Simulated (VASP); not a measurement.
Here is a VASP 6.6.1 calculation.

File INCAR:

```
SYSTEM = IrS
  ALGO = Normal
  EDIFF = 1E-6
  ENCUT = 500
  GGA = PE
  GGA_COMPAT = .False.
  ISIF = 2
  ISMEAR = -1
  LASPH = .True.
  LCHARG = .False.
  LREAL = .False.
  LWAVE = .False.
  NBANDS = 14
  NELM = 120
  PREC = Accurate
  SIGMA = 0.05
```

KPOINTS

```
k-points
0
Gamma
  9 9 6
  0 0 0
```

POSCAR

```
IrS
1.0
    3.4896986500      0.0000000000      0.0000000000
   -1.7448493200      3.0221676800      0.0000000000
    0.0000000000      0.0000000000      4.3456873700
Ir S
1 1
Direct
   -0.0073420000     -0.0136750000      0.4983430000
    0.6647170000      0.3295300000      0.0022470000
```

Potentials or basis: VASP PAW PBE potentials, release 64 (Ir, S).

Command:

```console
$ cat potpaw_PBE.64/Ir/POTCAR potpaw_PBE.64/S/POTCAR > POTCAR
$ mpirun -np 1 vasp_std > vasp.out
```

(1) Estimate the pressure.

(2) Estimate the largest force.

(3) Predict the band gap on the k mesh.

Results:

(1) -27.6 GPa.

(2) 0.147 eV/Å.

(3) zero (an odd number of electrons rules out a gap without spin polarisation).

Caveat: the cell differs from its parent crystal (atoms moved at random); the stress differs along the axes, from -35 to -24 GPa; spin-orbit coupling is left out, which moves the levels of the heavy elements; an odd number of electrons without spin polarisation forces a metal; a magnetic or distorted state may lie lower.

Time and hardware: the PBE single point behind this (2 atoms in its input) took 2.5 min on one MPI rank of Intel Xeon 8259CL. The host was shared, so the time is rough.
